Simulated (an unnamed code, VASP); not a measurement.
**HO in VASP and in the unnamed code**

File INCAR:

```
SYSTEM = HO
ALGO = Normal
EDIFF = 1E-6
ENCUT = 520
GGA = CA
GGA_COMPAT = .FALSE.
ISIF = 2
ISMEAR = 0
LASPH = .TRUE.
LCHARG = .FALSE.
LREAL = .FALSE.
LWAVE = .FALSE.
NBANDS = 15
NELM = 120
NELMDL = -8
PREC = Accurate
SIGMA = 0.005
```

Contents of KPOINTS:

```
k-points
0
G
  1 1 1
  0 0 0
```

Contents of POSCAR:

```
HO
1.0
   12.9224456750      0.0000000000      0.0000000000
    0.0000000000     13.4224456750      0.0000000000
    0.0000000000      0.0000000000     13.9224456750
O H
2 2
Direct
    0.5239670900      0.5225901300      0.5504971100
    0.5241832500      0.4871871800      0.4510953900
    0.4816684400      0.4709482100      0.5804233100
    0.4826377600      0.5392270400      0.4208985700
```

Input for the unnamed code:

```yaml
crystal:
  lattice:
    - [12.922445675, 0.0, 0.0]
    - [0.0, 13.422445675, 0.0]
    - [0.0, 0.0, 13.922445675]
  atoms:
    - { symbol: O, position: [0.52396709, 0.52259013, 0.55049711] }
    - { symbol: O, position: [0.52418325, 0.48718718, 0.45109539] }
    - { symbol: H, position: [0.48166844, 0.47094821, 0.58042331] }
    - { symbol: H, position: [0.48263776, 0.53922704, 0.42089857] }
hamiltonian:
  xc: lda
kpoints:
  mp_grid: { grid: [1, 1, 1] }
scf:
  occupations: { method: gaussian, width: 0.005 }
  max_iter: 140
  lower_state_search: "off"
output:
  forces: true
```

Alike in both runs: task single point; functional LDA; k mesh 1 × 1 × 1; occupations gaussian, width 0.005 eV; no spin polarisation.

|  | VASP | unnamed code |
| --- | --- | --- |
| version | VASP 6.6.1 | unnamed code |
| potentials or method | VASP PAW LDA potentials, release 64 (O, H) | scalar-relativistic, plane waves, PAW |
| plane-wave cutoff (eV) | 520 | 420 |
| valence electrons in the cell | 14 | 14 |

```tsv
	VASP	unnamed code	unnamed code less VASP
rms of the force components (eV/Å)	0.297	0.366	+0.0696
```

LDA's correlation is that of Perdew and Zunger in VASP and of Perdew and Wang (1992) in the unnamed code. Atom by atom the forces differ by 0.145 eV/Å (rms over components).

How long it took:

- unnamed code: 5.5 s of wall time on 1 NVIDIA H100 GPU, with 2 threads of an AMD EPYC 7R13 (Zen 3).

Each time is that of a single run on a host shared with other jobs, which can slow it. A run may also have computed things that aren't shown. The unnamed code was a development build.
